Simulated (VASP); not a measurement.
Wanted: the native input for a VASP 6.6.1 run.

- Task: single point
- Functional: LDA
- Potentials or basis: VASP PAW LDA potentials, release 64 (Al, Cu)
- Cutoff: 520 eV
- k mesh: 6 × 6 × 2
- Occupations: fermi-dirac, width 0.1 eV
- Spin: no spin polarisation
- Dipole correction: no
- Further INCAR settings: ALGO = Normal; EDIFF = 1e-06; NBANDS = 18

The structure of Al3Cu lies in POSCAR:

```
Al3Cu
1.0
    2.8250458343     -0.0172311853     -0.0083360601
   -0.0172311853      2.8067364520     -0.0391445408
   -0.0225323205     -0.1058529880      7.4653860536
Al Cu
3 1
Direct
    0.9728900000      0.0030600000      0.4956600000
    0.4538000000      0.4812300000      0.2103600000
    0.4852600000      0.4662400000      0.7828800000
    0.9996200000      0.9721600000      0.9988500000
```

The input as run:

INCAR

```
SYSTEM = Al3Cu
ALGO = Normal
EDIFF = 1E-6
ENCUT = 520
GGA = CA
ISIF = 2
ISMEAR = -1
LASPH = .True.
LCHARG = .False.
LREAL = .False.
LWAVE = .False.
NBANDS = 18
NELM = 60
PREC = Accurate
SIGMA = 0.1
```

KPOINTS

```
k-points
0
Gamma
  6 6 2
  0 0 0
```

Potentials or basis: VASP PAW LDA potentials, release 64 (Al, Cu).

The run is started by

```bash
$ cat potpaw_LDA.64/Al/POTCAR potpaw_LDA.64/Cu/POTCAR > POTCAR
$ mpirun -np 1 vasp_std > vasp.out
```

Results of the run:

```yaml
Pressure: -2.5 GPa
Largest_force: 0.578 eV/Å
Band_gap_on_the_k_mesh: zero (band 10 reaches 12.79 eV, above the bottom of band 11 at 5.98 eV)
```

Caveat: the k points lie up to 0.42 Å⁻¹ apart.

Run time: 78 s on 1 thread of AMD EPYC 7R13, on a shared host, peak memory 0.15 GiB.
